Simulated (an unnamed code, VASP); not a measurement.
Ti: VASP beside the unnamed code

```
CELL_PARAMETERS angstrom
4.48722 0.00000 0.00000
-2.24361 3.88604 0.00000
0.00000 0.00000 2.69186
ATOMIC_POSITIONS crystal
Ti 0.00000 0.00000 0.00000
Ti 0.33333 0.66667 0.50000
Ti 0.66667 0.33333 0.50000
```

Alike in both runs: task single point; functional PBE; k mesh 12 × 12 × 14; occupations gaussian, width 0.1 eV; no spin polarisation.

```csv
,VASP,unnamed code
version,VASP 6.6.1,unnamed code
potentials or method,"VASP PAW PBE potentials, release 64 (Ti_sv)","scalar-relativistic, plane waves, PAW"
plane-wave cutoff (eV),550,420
valence electrons in the cell,36,36
```

|  | VASP | unnamed code | unnamed code less VASP |
| --- | --- | --- | --- |
| gap on the k mesh at the Fermi level (eV) | none | none | - |
| pressure (GPa) | 11.9 | 12.3 | +0.39 |
| traceless stress, the component that is largest in VASP (GPa) | 5.06 | 5.07 | +0.009 |

A gap of «none» marks a metal or a gap that the smearing closes.

Run times:

- unnamed code: 17 s of wall time on 1 thread of an Arm Neoverse N1, started by `dft run input.yaml --threads 1 --pin off --max-ram 1331MiB --backend cpu --events-out ev --progress --plain --runs-dir out`.

Each time is that of a single run on a host shared with other jobs, which can slow it. A run may also have computed things that aren't shown. The unnamed code was a development build.
